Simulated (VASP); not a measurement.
# MgS (Fm-3m) in VASP: settings compared

MgS is run at these levels: PBE, r2SCAN; tasks: single point.

All numbers are computed with VASP 6.6.1; they aren't measurements. Logs are shortened: lines on timing, memory, paths and dates and some standing lists are left out, and cuts for length are marked.

### Step 1. The cell of the first run

Symmetry: Fm-3m, No. 225, cubic system. The conventional cell has a = 5.203 Å, b = 5.203 Å, c = 5.203 Å, α = 90.00°, β = 90.00°, γ = 90.00°. Within 3.4 Å of Mg (site symmetry m-3m) lie 6 S at 2.60 Å. Within 3.4 Å of S (site symmetry m-3m) lie 6 Mg at 2.60 Å.

### Step 2. Single point, PBE

Input file INCAR:

```
SYSTEM = MgS
PREC = Accurate
ENCUT = 600
EDIFF = 1E-6
ISMEAR = 0
SIGMA = 0.01
LREAL = .False.
LASPH = .True.
NELM = 120
ALGO = Normal
ISIF = 2
LWAVE = .False.
LCHARG = .False.
GGA = PE
NBANDS = 11
GGA_COMPAT = .False.
```

Input file KPOINTS:

```
regular mesh
0
Gamma
  8 8 8
  0 0 0
```

Input file POSCAR:

```
MgS
1.0
    0.0000000000      2.6015179370      2.6015179370
    2.6015179370      0.0000000000      2.6015179370
    2.6015179370      2.6015179370      0.0000000000
Mg S
1 1
Direct
    0.0000000000      0.0000000000      0.0000000000
    0.5000000000      0.5000000000      0.5000000000
```

Potentials or basis: VASP PAW PBE potentials, release 64 (Mg, S).

Command:

```bash
> cat potpaw_PBE.64/Mg/POTCAR potpaw_PBE.64/S/POTCAR > POTCAR
> mpirun -np 1 vasp_std > vasp.out
```

OUTCAR:

```text
SYSTEM = MgS
   PREC = Accurate
   ENCUT = 600
   EDIFF = 1E-6
   ISMEAR = 0
   LREAL = .False.
   LASPH = .True.
   NELM = 120
   ISIF = 2
   GGA = PE

 ion  position               nearest neighbor table
   1  0.000  0.000  0.000-   2 2.60   2 2.60   2 2.60   2 2.60   2 2.60   2 2.60
   2  0.500  0.500  0.500-   1 2.60   1 2.60   1 2.60   1 2.60   1 2.60   1 2.60

  LATTYP: Found a face centered cubic cell.
 ALAT       =     5.2030358740

  Lattice vectors:

 A1 = (   0.0000000000,   2.6015179370,   2.6015179370)
 A2 = (   2.6015179370,   0.0000000000,   2.6015179370)
 A3 = (   2.6015179370,   2.6015179370,   0.0000000000)

Analysis of symmetry for initial positions (statically):
=====================================================================
 Subroutine PRICEL returns:
 Original cell was already a primitive cell.

 Routine SETGRP: Setting up the symmetry group for a
 face centered cubic supercell.

 Subroutine GETGRP returns: Found 48 space group operations
 (whereof 48 operations were pure point group operations)
 out of a pool of 48 trial point group operations.

The static configuration has the point symmetry O_h .

Analysis of symmetry for dynamics (positions and initial velocities):
=====================================================================
 Subroutine PRICEL returns:
 Original cell was already a primitive cell.

 Routine SETGRP: Setting up the symmetry group for a
 face centered cubic supercell.

 Subroutine GETGRP returns: Found 48 space group operations
 (whereof 48 operations were pure point group operations)
 out of a pool of 48 trial point group operations.

The dynamic configuration has the point symmetry O_h .

 Subroutine INISYM returns: Found 48 space group operations
 (whereof 48 operations are pure point group operations),
 and found     1 'primitive' translations

----------------------------------------------------------------------------------------

                                     Primitive cell

  volume of cell :      35.2136

  direct lattice vectors                    reciprocal lattice vectors
     0.000000000  2.601517937  2.601517937    -0.192195484  0.192195484  0.192195484
     2.601517937  0.000000000  2.601517937     0.192195484 -0.192195484  0.192195484
     2.601517937  2.601517937  0.000000000     0.192195484  0.192195484 -0.192195484

  length of vectors
     3.679101949  3.679101949  3.679101949     0.332892344  0.332892344  0.332892344

  position of ions in fractional coordinates (direct lattice)
     0.000000000  0.000000000  0.000000000
     0.500000000  0.500000000  0.500000000

  ion indices of the primitive-cell ions
   primitive index   ion index
                 1           1
                 2           2

----------------------------------------------------------------------------------------

 KPOINTS: regular mesh

Automatic generation of k-mesh.
 Grid dimensions read from file:
 generate k-points for:    8    8    8

 Generating k-lattice:

  Cartesian coordinates                     Fractional coordinates (reciprocal lattice)
    -0.024024436  0.024024436  0.024024436     0.125000000  0.000000000  0.000000000
     0.024024436 -0.024024436  0.024024436     0.000000000  0.125000000  0.000000000
     0.024024436  0.024024436 -0.024024436     0.000000000  0.000000000  0.125000000

  Length of vectors
     0.041611543  0.041611543  0.041611543

  Shift w.r.t. Gamma in fractional coordinates (k-lattice)
     0.000000000  0.000000000  0.000000000

 Subroutine IBZKPT returns following result:
 ===========================================

 Found     29 irreducible k-points:

 Following reciprocal coordinates:
            Coordinates               Weight
  0.000000  0.000000  0.000000      1.000000
  0.125000  0.000000  0.000000      8.000000
  0.250000  0.000000  0.000000      8.000000
  0.375000  0.000000  0.000000      8.000000
  0.500000  0.000000  0.000000      4.000000
  0.125000  0.125000  0.000000      6.000000
[... 16 lines left out ...]
  0.500000  0.250000  0.125000     48.000000
 -0.375000  0.250000  0.125000     24.000000
 [... further k-points ...]
   k-points           NKPTS =     29   k-points in BZ     NKDIM =     29   number of bands    NBANDS=     11
   number of dos      NEDOS =    301   number of ions     NIONS =      2
   total plane-waves  NPLWV =  27000
   dimension x,y,z NGX =    30 NGY =   30 NGZ =   30
   dimension x,y,z NGXF=    60 NGYF=   60 NGZF=   60
   ions per type =               1   1
   NGX,Y,Z   is equivalent  to a cutoff of  13.56, 13.56, 13.56 a.u.
   NGXF,Y,Z  is equivalent  to a cutoff of  27.11, 27.11, 27.11 a.u.
 SYSTEM =  MgS
   PREC   = accura    normal or accurate (medium, high low for compatibility)
   ISTART =      0    job   : 0-new  1-cont  2-samecut
   ICHARG =      2    charge: 1-file 2-atom 10-const
   ISPIN  =      1    spin polarized calculation?
   LNONCOLLINEAR =      F non collinear calculations
   LSORBIT =      F    spin-orbit coupling
   LASPH  =      T    aspherical Exc in radial PAW
   ENCUT  =  600.0 eV  44.10 Ry    6.64 a.u.   7.35  7.35  7.35*2*pi/ulx,y,z
   NELM   =    120;   NELMIN=  2; NELMDL= -5     # of ELM steps
   EDIFF  = 0.1E-05   stopping-criterion for ELM
   LREAL  =      F    real-space projection
   EDIFFG = 0.1E-04   stopping-criterion for IOM
   NSW    =      0    number of steps for IOM
   IBRION =     -1    ionic relax: 0-MD 1-quasi-New 2-CG
   NFREE  =      0    steps in history (QN), initial steepest desc. (CG)
   ISIF   =      2    stress and relaxation
   ISYM   =      2    0-nonsym 1-usesym 2-fastsym
   POTIM  = 0.5000    time-step for ionic-motion
   TEBEG  =    0.0;   TEEND  =   0.0 temperature during run
   PSTRESS=    0.0 pullay stress
   NELECT =       8.0000    total number of electrons
   NUPDOWN=      -1.0000    fix difference up-down
   EMIN   =  10.00;   EMAX   =-10.00  energy-range for DOS
   EFERMI =   0.00;   METHOD = LEGACY
   ISMEAR =     0;   SIGMA  =   0.01  broadening in eV -4-tet -1-fermi 0-gaus
   EFERMI_NEDOS =   21; number of points for ismear=-14 and -15
   IALGO  =     38    algorithm
   IMIX   =      4    mixing-type and parameters
     AMIX     =   0.40;   BMIX     =  1.00
     AMIX_MAG =   1.60;   BMIX_MAG =  1.00
  volume/ion in A,a.u.               =      17.61       118.82
  Fermi-wavevector in a.u.,A,eV,Ry     =   0.998929  1.887702 13.576701  0.997859
  Thomas-Fermi vector in A             =   2.131185
   LORBIT       =      0    0 simple, 1 ext, 2 COOP (PROOUT), +10 PAW based schemes
   GGA     = PE    functional components
   LHFCALC =     F    Hartree Fock is set to
   AEXX    =    0.0000 exact exchange contribution
   IVDW    =     0    specifies the selected vdW correction
   LEPSILON=     F    determine dielectric tensor
   LRPA    =     F    only Hartree local field effects (RPA)
 non-spin polarized calculation
 Gauss-broadening in eV      SIGMA  =   0.01
  energy-cutoff  :      600.00
  volume of cell :       35.21
 maximum number of plane-waves:      1211
 NGX is ok and might be reduce to    30
   NGX = 15   NGY = 15   NGZ = 15

 number of electron       7.9999999 magnetization

 Free energy of the ion-electron system (eV)
  ---------------------------------------------------
  ext. energy  EPLUGINS =         0.00000000
  ---------------------------------------------------
  free energy    TOTEN  =        -8.50220420 eV

  energy without entropy =       -8.50220420  energy(sigma->0) =       -8.50220420

 E-fermi :   3.8055     XC(G=0):  -9.6889

 val. band max:        3.7263275659   @ k =   0.0000   0.0000   0.0000
 cond. band min:       6.5021489248   @ k =   0.5000   0.5000   0.0000
 fundamental gap:      2.7758213589
 Fermi energy:         3.8055052513

 k-point     1 :       0.0000    0.0000    0.0000
  band No.  band energies     occupation
      1      -8.9411      2.00000
      2       3.7263      2.00000
      3       3.7263      2.00000
      4       3.7263      2.00000
      5       7.4379      0.00000
      6      11.6807      0.00000
      7      11.6807      0.00000
      8      11.6807      0.00000
      9      14.0759      0.00000
     10      14.0759      0.00000
     11      16.2653      0.00000

 k-point     2 :       0.1250    0.0000    0.0000
  band No.  band energies     occupation
      1      -8.7901      2.00000
      2       2.6788      2.00000
      3       3.6254      2.00000
      4       3.6254      2.00000
      5       8.2395      0.00000
      6      11.3636      0.00000
      7      11.9283      0.00000
      8      11.9283      0.00000
      9      13.4413      0.00000
     10      13.4413      0.00000
     11      16.4249      0.00000

 k-point     3 :       0.2500    0.0000    0.0000
  band No.  band energies     occupation
      1      -8.3815      2.00000
      2       0.9198      2.00000
      3       3.4051      2.00000
      4       3.4051      2.00000
      5       8.6873      0.00000
      6      11.5468      0.00000
      7      11.5468      0.00000
      8      12.0301      0.00000
      9      14.0179      0.00000
     10      14.0179      0.00000
     11      15.6183      0.00000
[... 267 lines left out ...]
 k-point    23 :       0.5000    0.2500    0.1250
  band No.  band energies     occupation
      1      -7.6408      2.00000
      2      -0.1842      2.00000
      3       1.7351      2.00000
      4       2.7389      2.00000
      5       9.3458      0.00000
      6      10.1195      0.00000
      7      11.5400      0.00000
      8      12.7235      0.00000
      9      15.3895      0.00000
     10      17.9971      0.00000
     11      18.6287      0.00000

 k-point    24 :      -0.3750    0.2500    0.1250
  band No.  band energies     occupation
      1      -7.4396      2.00000
      2      -0.5768      2.00000
      3       1.5916      2.00000
      4       2.5777      2.00000
      5       9.2978      0.00000
      6       9.8367      0.00000
      7      12.1446      0.00000
      8      13.1478      0.00000
      9      15.9933      0.00000
     10      17.0263      0.00000
     11      19.2917      0.00000

 [... further k-points ...]

------------------------ aborting loop because EDIFF is reached ----------------------------------------

  FORCE on cell =-STRESS in cart. coord.  units (eV):
  Direction    XX          YY          ZZ          XY          YZ          ZX
  --------------------------------------------------------------------------------------
  -------------------------------------------------------------------------------------
  Total        0.1971709      0.1971709      0.1971709      0.0000000      0.0000000     -0.0000000
  in kB        8.9710428      8.9710428      8.9710428      0.0000000      0.0000000     -0.0000000
  external PRESSURE =       8.9710428 kB  Pullay stress =       0.0000000 kB

 VOLUME and BASIS-vectors are now :
 -----------------------------------------------------------------------------
  energy-cutoff  :      600.00
  volume of cell :       35.21
      direct lattice vectors                 reciprocal lattice vectors
     0.000000000  2.601517937  2.601517937    -0.192195484  0.192195484  0.192195484
     2.601517937  0.000000000  2.601517937     0.192195484 -0.192195484  0.192195484
     2.601517937  2.601517937  0.000000000     0.192195484  0.192195484 -0.192195484

 POSITION                                       TOTAL-FORCE (eV/Angst)
 -----------------------------------------------------------------------------------
      0.00000      0.00000      0.00000         0.000000     -0.000000     -0.000000
      2.60152      2.60152      2.60152        -0.000000      0.000000      0.000000
 -----------------------------------------------------------------------------------
    total drift:                               -0.000000     -0.000000      0.000000

  FREE ENERGIE OF THE ION-ELECTRON SYSTEM (eV)
  ---------------------------------------------------
  free  energy   TOTEN  =        -8.5022041955 eV

  energy  without entropy=       -8.5022041955  energy(sigma->0) =       -8.50220420
```

Run time: 26 s. Hardware: 1 thread of Intel Xeon 8259CL, shared host; peak memory 0.17 GiB.

What came out:

```
Free energy            : -8.5022 eV
Pressure               : 0.9 GPa
Band gap on the k mesh : 2.78 eV, indirect (least direct gap 3.71 eV)
```

A k mesh can miss the band edges.

### Step 3. Single point, r2SCAN

POSCAR is that of step 2.

Input file INCAR.step1:

```
ALGO = Normal ; EDIFF = 1E-5
ENCUT = 660 ; GGA = PE
GGA_COMPAT = False ; ISMEAR = 0
LASPH = True ; LCHARG = False
LREAL = False ; LWAVE = True
NBANDS = 11 ; NELM = 120
PREC = Accurate ; SIGMA = 0.01
```

Input file INCAR.step2:

```
ALGO = Normal ; EDIFF = 1E-6
ENCUT = 660 ; GGA_COMPAT = False
ISIF = 2 ; ISMEAR = 0
ISTART = 1 ; LASPH = True
LCHARG = False ; LMIXTAU = True
LREAL = False ; LWAVE = False
METAGGA = R2SCAN ; NBANDS = 11
NELM = 120 ; PREC = Accurate
SIGMA = 0.01
```

Input file KPOINTS:

```
k-points
0
Gamma
  6 6 6
```

Potentials or basis: VASP PAW PBE potentials, release 64 (Mg, S).

Command:

```bash
> cat potpaw_PBE.64/Mg/POTCAR potpaw_PBE.64/S/POTCAR > POTCAR
> cp INCAR.step1 INCAR
> mpirun -np 1 vasp_std > vasp.out
> cp INCAR.step2 INCAR
> mpirun -np 1 vasp_std > vasp.out
```

OUTCAR:

```text
EDIFF = 1E-6
   ENCUT = 660
   ISIF = 2
   ISMEAR = 0
   ISTART = 1
   LASPH = True
   LREAL = False
   METAGGA = R2SCAN
   NELM = 120
   PREC = Accurate

 ion  position               nearest neighbor table
   1  0.000  0.000  0.000-   2 2.60   2 2.60   2 2.60   2 2.60   2 2.60   2 2.60
   2  0.500  0.500  0.500-   1 2.60   1 2.60   1 2.60   1 2.60   1 2.60   1 2.60

  LATTYP: Found a face centered cubic cell.
 ALAT       =     5.2030358740

  Lattice vectors:

 A1 = (   0.0000000000,   2.6015179370,   2.6015179370)
 A2 = (   2.6015179370,   0.0000000000,   2.6015179370)
 A3 = (   2.6015179370,   2.6015179370,   0.0000000000)

Analysis of symmetry for initial positions (statically):
=====================================================================
 Subroutine PRICEL returns:
 Original cell was already a primitive cell.

 Routine SETGRP: Setting up the symmetry group for a
 face centered cubic supercell.

 Subroutine GETGRP returns: Found 48 space group operations
 (whereof 48 operations were pure point group operations)
 out of a pool of 48 trial point group operations.

The static configuration has the point symmetry O_h .

Analysis of symmetry for dynamics (positions and initial velocities):
=====================================================================
 Subroutine PRICEL returns:
 Original cell was already a primitive cell.

 Routine SETGRP: Setting up the symmetry group for a
 face centered cubic supercell.

 Subroutine GETGRP returns: Found 48 space group operations
 (whereof 48 operations were pure point group operations)
 out of a pool of 48 trial point group operations.

The dynamic configuration has the point symmetry O_h .

 Subroutine INISYM returns: Found 48 space group operations
 (whereof 48 operations are pure point group operations),
 and found     1 'primitive' translations

----------------------------------------------------------------------------------------
[... 109 lines left out ...]
   METAGGA = R2SCAN    functional components
   LHFCALC =     F    Hartree Fock is set to
   AEXX    =    0.0000 exact exchange contribution
   IVDW    =     0    specifies the selected vdW correction
   LEPSILON=     F    determine dielectric tensor
   LRPA    =     F    only Hartree local field effects (RPA)
 non-spin polarized calculation
 Gauss-broadening in eV      SIGMA  =   0.01
  energy-cutoff  :      660.00
  volume of cell :       35.21
 maximum number of plane-waves:      1380
   NGX = 15   NGY = 15   NGZ = 15

 number of electron       8.0000001 magnetization

 Free energy of the ion-electron system (eV)
  ---------------------------------------------------
  ext. energy  EPLUGINS =         0.00000000
  ---------------------------------------------------
  free energy    TOTEN  =       -15.50938602 eV

  energy without entropy =      -15.50938602  energy(sigma->0) =      -15.50938602

 E-fermi :   3.5535     XC(G=0): -10.0901

 val. band max:        3.4958338219   @ k =   0.0000   0.0000   0.0000
 cond. band min:       6.9279938191   @ k =   0.5000   0.5000   0.0000
 fundamental gap:      3.4321599972
 Fermi energy:         3.5535086051

 k-point     1 :       0.0000    0.0000    0.0000
  band No.  band energies     occupation
      1      -9.6880      2.00000
      2       3.4958      2.00000
      3       3.4958      2.00000
      4       3.4958      2.00000
      5       8.1108      0.00000
      6      12.0251      0.00000
      7      12.0251      0.00000
      8      12.0251      0.00000
      9      14.4356      0.00000
     10      14.4356      0.00000
     11      17.0384      0.00000
[... 197 lines left out ...]
 k-point    16 :      -0.3333    0.5000    0.1667
  band No.  band energies     occupation
      1      -7.9371      2.00000
      2      -0.3220      2.00000
      3       0.8711      2.00000
      4       1.2833      2.00000
      5       8.5484      0.00000
      6      10.3030      0.00000
      7      13.4192      0.00000
      8      14.1031      0.00000
      9      18.4736      0.00000
     10      19.6533      0.00000
     11      19.9398      0.00000

------------------------ aborting loop because EDIFF is reached ----------------------------------------

  FORCE on cell =-STRESS in cart. coord.  units (eV):
  Direction    XX          YY          ZZ          XY          YZ          ZX
  --------------------------------------------------------------------------------------
  -------------------------------------------------------------------------------------
  Total       -0.0940987     -0.0940987     -0.0940987      0.0000000      0.0000000     -0.0000000
  in kB       -4.2813818     -4.2813818     -4.2813818      0.0000000      0.0000000     -0.0000000
  external PRESSURE =      -4.2813818 kB  Pullay stress =       0.0000000 kB

 VOLUME and BASIS-vectors are now :
 -----------------------------------------------------------------------------
  energy-cutoff  :      660.00
  volume of cell :       35.21
      direct lattice vectors                 reciprocal lattice vectors
     0.000000000  2.601517937  2.601517937    -0.192195484  0.192195484  0.192195484
     2.601517937  0.000000000  2.601517937     0.192195484 -0.192195484  0.192195484
     2.601517937  2.601517937  0.000000000     0.192195484  0.192195484 -0.192195484

 POSITION                                       TOTAL-FORCE (eV/Angst)
 -----------------------------------------------------------------------------------
      0.00000      0.00000      0.00000         0.000000      0.000000     -0.000000
      2.60152      2.60152      2.60152        -0.000000     -0.000000      0.000000
 -----------------------------------------------------------------------------------
    total drift:                               -0.000000     -0.000000      0.000000

  FREE ENERGIE OF THE ION-ELECTRON SYSTEM (eV)
  ---------------------------------------------------
  free  energy   TOTEN  =       -15.5093860210 eV

  energy  without entropy=      -15.5093860210  energy(sigma->0) =      -15.50938602
```

OUTCAR.step1:

```text
EDIFF = 1E-5
   ENCUT = 660
   GGA = PE
   ISMEAR = 0
   LASPH = True
[... 433 lines left out ...]
 -----------------------------------------------------------------------------------
      0.00000      0.00000      0.00000         0.000000     -0.000000      0.000000
      2.60152      2.60152      2.60152        -0.000000      0.000000     -0.000000
 -----------------------------------------------------------------------------------
    total drift:                               -0.000000     -0.000000      0.000000

  FREE ENERGIE OF THE ION-ELECTRON SYSTEM (eV)
  ---------------------------------------------------
  free  energy   TOTEN  =        -8.4996032031 eV

  energy  without entropy=       -8.4996032031  energy(sigma->0) =       -8.49960320
```

Wall time 85 s (1 thread of Intel Xeon 8259CL, shared host); peak memory 0.19 GiB.

What came out:

* Free energy: -15.5094 eV
* Pressure: -0.4 GPa
* Band gap on the k mesh: 3.43 eV, indirect (least direct gap 4.62 eV)

Levels at points of the mesh, in eV from the valence-band top:
| k point | band 1 | band 2 | band 3 | band 4 | band 5 | band 6 | band 7 | band 8 | band 9 |
| --- | --- | --- | --- | --- | --- | --- | --- | --- | --- |
| (0.00, 0.00, 0.00) | -13.18 | 0.00 | 0.00 | 0.00 | 4.61 | 8.53 | 8.53 | 8.53 | 10.94 |
| (0.50, 0.00, 0.00) | -11.85 | -4.88 | -0.62 | -0.62 | 5.22 | 7.50 | 7.50 | 11.23 | 13.23 |
| (0.50, 0.50, 0.00) | -11.47 | -4.27 | -1.73 | -1.73 | 3.43 | 4.92 | 13.14 | 13.48 | 14.54 |

Caveat: the PAW data sets were made with another functional, which shifts forces and pressure a little.
